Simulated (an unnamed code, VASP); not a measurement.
## Two plane-wave programs on Te2Mo

The input INCAR:

```
SYSTEM = Te2Mo
ALGO     = Normal         ! electronic algorithm
EDIFF    = 1E-6           ! SCF threshold, eV
ENCUT    = 500            ! plane-wave cutoff, eV
GGA      = PS             ! functional
GGA_COMPAT= .False.      
ISIF     = 2              ! what is computed and relaxed
ISMEAR   = 0              ! smearing method
ISPIN    = 2              ! spin polarisation
LASPH    = .True.         ! aspherical terms in the spheres
LCHARG   = .True.         ! write CHGCAR
LDAU     = .True.         ! DFT+U
LDAUJ    = 0 0          
LDAUL    = -1 2           ! shell
LDAUPRINT= 1            
LDAUTYPE = 2            
LDAUU    = 0 7            ! U, eV
LELF     = .True.         ! ELF
LMAXMIX  = 4              ! l up to which the mixer works
LORBIT   = 11             ! projections on sites
LREAL    = .False.        ! projectors in reciprocal space
LVHAR    = .True.       
LWAVE    = .False.        ! write WAVECAR
MAGMOM   = 0.09 0.09 0.09 0.09 -0.98 -0.98 ! initial moments
NBANDS   = 39             ! bands
NELM     = 200            ! most SCF steps
PREC     = Accurate       ! precision mode
SIGMA    = 0.05           ! smearing width, eV
```

File KPOINTS:

```
k-points
0
Gamma
  6 6 2
  0 0 0
```

File POSCAR:

```
Te2Mo
1.0
    3.5181997400      0.0000000000      0.0000000000
   -1.7590998700      3.0468503500      0.0000000000
    0.0000000000      0.0000000000     13.9735999500
Te Mo
4 2
Direct
    0.3333333333      0.6666666667      0.6210000000
    0.6666666667      0.3333333333      0.1210000000
    0.3333333333      0.6666666667      0.8790000000
    0.6666666667      0.3333333333      0.3790000000
    0.3333333333      0.6666666667      0.2500000000
    0.6666666667      0.3333333333      0.7500000000
```

Input for the unnamed code:

```yaml
crystal:
  lattice:
    - [3.51819974, 0.0, 0.0]
    - [-1.75909987, 3.04685035, 0.0]
    - [0.0, 0.0, 13.97359995]
  atoms:
    - { symbol: Te, position: [0.3333333333, 0.6666666667, 0.621] }
    - { symbol: Te, position: [0.6666666667, 0.3333333333, 0.121] }
    - { symbol: Te, position: [0.3333333333, 0.6666666667, 0.879] }
    - { symbol: Te, position: [0.6666666667, 0.3333333333, 0.379] }
    - { symbol: Mo, position: [0.3333333333, 0.6666666667, 0.25], spin: 0.3 }
    - { symbol: Mo, position: [0.6666666667, 0.3333333333, 0.75], spin: 0.3 }
basis:
  ecutwfc: 420
  ecutrho_ratio: 4
kpoints:
  mp_grid: { grid: [6, 6, 2] }
hamiltonian:
  xc: pbesol
  hubbard:
    sites:
      - { site: 4, l: d, u_eff: 7.0, starting_ns: [{ spin: up, occupation_matrix: s4up }, { spin: down, occupation_matrix: s4down }] }
      - { site: 5, l: d, u_eff: 7.0, starting_ns: [{ spin: up, occupation_matrix: s5up }, { spin: down, occupation_matrix: s5down }] }
    occupation_matrices:
      s4up:
        matrix:
          - [0.02, 0.0, 0.0, 0.0, 0.0]
          - [0.0, 0.02, 0.0, 0.0, 0.0]
          - [0.0, 0.0, 0.02, 0.0, 0.0]
          - [0.0, 0.0, 0.0, 0.02, 0.0]
          - [0.0, 0.0, 0.0, 0.0, 0.97]
      s4down:
        matrix:
          - [0.02, 0.0, 0.0, 0.0, 0.0]
          - [0.0, 0.73413, 0.0, -0.41042, 0.0]
          - [0.0, 0.0, 0.02, 0.0, 0.0]
          - [0.0, -0.41042, 0.0, 0.25587, 0.0]
          - [0.0, 0.0, 0.0, 0.0, 0.02]
      s5up:
        matrix:
          - [0.02, 0.0, 0.0, 0.0, 0.0]
          - [0.0, 0.02, 0.0, 0.0, 0.0]
          - [0.0, 0.0, 0.02, 0.0, 0.0]
          - [0.0, 0.0, 0.0, 0.02, 0.0]
          - [0.0, 0.0, 0.0, 0.0, 0.97]
      s5down:
        matrix:
          - [0.02, 0.0, 0.0, 0.0, 0.0]
          - [0.0, 0.73413, 0.0, -0.41042, 0.0]
          - [0.0, 0.0, 0.02, 0.0, 0.0]
          - [0.0, -0.41042, 0.0, 0.25587, 0.0]
          - [0.0, 0.0, 0.0, 0.0, 0.02]
    ns_hold: { iters: 12 }
scf:
  occupations: { method: gaussian, width: 0.05 }
  lower_state_search: "off"
  max_iter: 150
output:
  forces: true
  stress: true
  eigenvalues: true
  populations: true
  hubbard: { sites: [{ site: 4, l: d }, { site: 5, l: d }] }
magnetization:
  spin_polarized: true
```

Alike in both runs: task single point; functional PBEsol; k mesh 6 × 6 × 2; occupations gaussian, width 0.05 eV; collinear spin; Hubbard terms Mo d U = 7.0 eV.

|  | VASP | unnamed code |
| --- | --- | --- |
| version | VASP 6.6.1 | unnamed code |
| potentials or method | VASP PAW PBE potentials, release 64 (Te, Mo_sv) | scalar-relativistic, plane waves, PAW |
| plane-wave cutoff (eV) | 500 | 420 |
| valence electrons in the cell | 52 | 92 |

|  | VASP | unnamed code | unnamed code less VASP |
| --- | --- | --- | --- |
| pressure (GPa) | 1.5 | 9.3 | +7.74 |
| traceless stress, the component that is largest in VASP (GPa) | 1.05 | -0.67 | -1.717 |
| rms of the force components (eV/Å) | 0.156 | 0.494 | +0.3381 |
| net moment per atom (μB) | 0.00 | 0.29 | +0.287 |
| size of the moment on the site where the two differ most (μB) | 0.00 | 0.89 | +0.890 |

The net moments are unlike, so the other rows may belong to different states. VASP's potentials were made for PBE, not for PBEsol. Site moments also hang on the region over which each program counts them. The programs project onto different local orbitals, so the same U acts differently, and such runs can settle in different states. Atom by atom the forces differ by 0.338 eV/Å (rms over components). VASP's potentials hold 52 valence electrons a cell and the unnamed code's 92, so a difference there can come from the potentials and not from the codes. The unnamed code's warnings: filled band counts differ across k points, specified occupation not kept, symmetry narrowed by occupation matrices.

Spin-orbit coupling is off throughout.

Run times:

|  | unnamed code | VASP |
| --- | --- | --- |
| wall time | 109 s | not given |
| run on | 4 threads | 1 core |
| processor | Arm Neoverse V1 | virtual AMD Turin |
| launch command | `dft run input.yaml --threads 4 --pin off --max-ram 6144MiB --backend cpu --events-out ev --progress --plain --runs-dir out` | `mpirun -np 1 vasp_std > vasp.out` |

Each time is that of a single run on a host shared with other jobs, which can slow it. A time includes anything else that the run computed. The unnamed code was a development build.
